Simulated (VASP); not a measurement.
Set up this calculation in VASP 6.6.1, as the native input.

```
Task                   : single point
Functional             : PBE
Potentials or basis    : VASP PAW PBE potentials, release 64 (Er_3, O), 4f in core
Cutoff                 : 600 eV
k mesh                 : 6 × 6 × 6
Occupations            : gaussian, width 0.1 eV
Spin                   : no spin polarisation
Dipole correction      : no
Mended                 : yes
Further INCAR settings : ALGO = Normal; EDIFF = 1e-06; NBANDS = 19
```

The structure of Er2O lies in POSCAR:

```
Er2O
1.0
    0.0000000000      3.1522932500      3.1522932500
    3.1522932500      0.0000000000      3.1522932500
    3.1522932500      3.1522932500      0.0000000000
Er O
2 1
Direct
    0.7500000000      0.7500000000      0.7500000000
    0.2500000000      0.2500000000      0.2500000000
    0.5000000000      0.5000000000      0.5000000000
```

The cell was built from a structure type or drawn by symmetry, and may not be a known phase.

One way to write it, as run:

INCAR

```
SYSTEM = Er2O
PREC = Accurate
ENCUT = 600
EDIFF = 1E-6
ISMEAR = 0
SIGMA = 0.1
LREAL = .False.
LASPH = .True.
NELM = 200
ALGO = Normal
ISIF = 2
LWAVE = .False.
LCHARG = .False.
GGA = PE
NBANDS = 19
GGA_COMPAT = .False.
LMAXMIX = 6
```

KPOINTS

```
Automatic mesh
0
Gamma
  6 6 6
  0 0 0
```

Potentials or basis: VASP PAW PBE potentials, release 64 (Er_3, O), 4f in core.

Run with:

```bash
$ cat potpaw_PBE.64/Er_3/POTCAR potpaw_PBE.64/O/POTCAR > POTCAR
$ mpirun -np 1 vasp_std > vasp.out
```

It gave:

* Pressure: -7.6 GPa
* Band gap on the k mesh: zero (bands 12 and 13 overlap by 1.59 eV)

Caveat: the cell stands under tension; spin-orbit coupling is left out, which moves the levels of the heavy elements; the 4f electrons are frozen in the core, so they carry no moment and show no levels; the run has no spin polarisation.

Wall time 23 s on 1 thread of Intel(R) Xeon(R) Platinum 8375C CPU @ 2.90GHz (Ice Lake) (shared host), peak memory 0.21 GiB.
